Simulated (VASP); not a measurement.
The system is ZrS.

```xyz
2
Lattice="0.0000 2.4877 2.4877 2.4877 0.0000 2.4877 2.4877 2.4877 0.0000" Properties=species:S:1:pos:R:3 pbc="T T T"
Zr    0.0000    0.0000    0.0000
S     2.4877    2.4877    2.4877
```

Base run:

| Quantity | Value |
| --- | --- |
| Program | VASP 6.6.1 |
| Functional | LDA |
| Potentials or basis | VASP PAW LDA potentials, release 64 (Zr_sv, S) |
| Cutoff | 520 eV |
| k mesh | 16 × 16 × 16 |
| Occupations | gaussian, width 0.15 eV |
| Spin | collinear spin |
| Starting moments | [0.6, 0.0] μB |
| Fixed moment | 0.6 μB |

Its results: pressure 19.5 GPa; site moments Zr +0.34; S +0.03 μB.

**Question.** The run is repeated on the same cell with these changes: fixed moment from 0.6 μB to 0.2 μB; moments at the start from [0.6, 0.0] to [0.2, 0.0]. What comes out?

**Answer.** Pressure 18.5 GPa; site moments Zr +0.11; S +0.01 μB.

Caveats: the cell stands under pressure; the total moment is fixed, so each spin has its own Fermi level and the state may be an excited one.

Timing: of two timed runs behind this (LDA single point; inputs of 2 atoms), the shorter took 74 s of wall time and the longer 77 s, on one MPI rank of Intel Xeon 6975P-C (Granite Rapids). Launch command: `mpirun -np 1 vasp_std > vasp.out`. The hosts were shared with other jobs, which can slow a run.
